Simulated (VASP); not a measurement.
A run of VASP 6.6.1 is set up as follows.

Contents of INCAR:

```
PREC = Accurate ; ENCUT = 500
EDIFF = 1E-6 ; ISMEAR = 0
SIGMA = 0.2 ; LREAL = False
LASPH = True ; NELM = 120
ALGO = Normal ; ISIF = 2
LWAVE = False ; LCHARG = False
GGA = PE ; NBANDS = 25
GGA_COMPAT = False
```

KPOINTS

```
Automatic mesh
0
Gamma
  5 5 5
```

POSCAR

```
GeAs4
1.0
   -4.0089565864      4.0089565864      1.7838198293
    4.0089565864     -4.0089565864      1.7838198293
    4.0089565864      4.0089565864     -1.7838198293
Ge As
1 4
Direct
    0.0000000000      0.0000000000      0.0000000000
    0.8482725688      0.7083522202      0.5566247890
    0.1517274312      0.2916477798      0.4433752110
    0.2916477798      0.8482725688      0.1399203486
    0.7083522202      0.1517274312      0.8600796514
```

Potentials or basis: VASP PAW PBE potentials, release 64 (Ge_d, As).

Launch:

```console
$ cat potpaw_PBE.64/Ge_d/POTCAR potpaw_PBE.64/As/POTCAR > POTCAR
$ mpirun -np 1 vasp_std > vasp.out
```

Estimate the band gap on the k mesh.

zero (bands 17 and 18 overlap by 2.11 eV).

What does it give for the largest force?

0.049 eV/Å.

Forces on the atoms (eV/Å):
```
Ge   0.000  0.000  0.000
As   0.001  0.049  0.000
As  -0.001 -0.049  0.000
As   0.049 -0.001  0.000
As  -0.049  0.001  0.000
```

Caveat: the k points lie up to 0.39 Å⁻¹ apart, too coarse for converged energies and pressures of a metal.

Timing: the PBE single point behind this (5 atoms in its input) needed 2.2 min (wall time) on one MPI rank of Intel Xeon 8481C. The host was shared, so the time is rough.
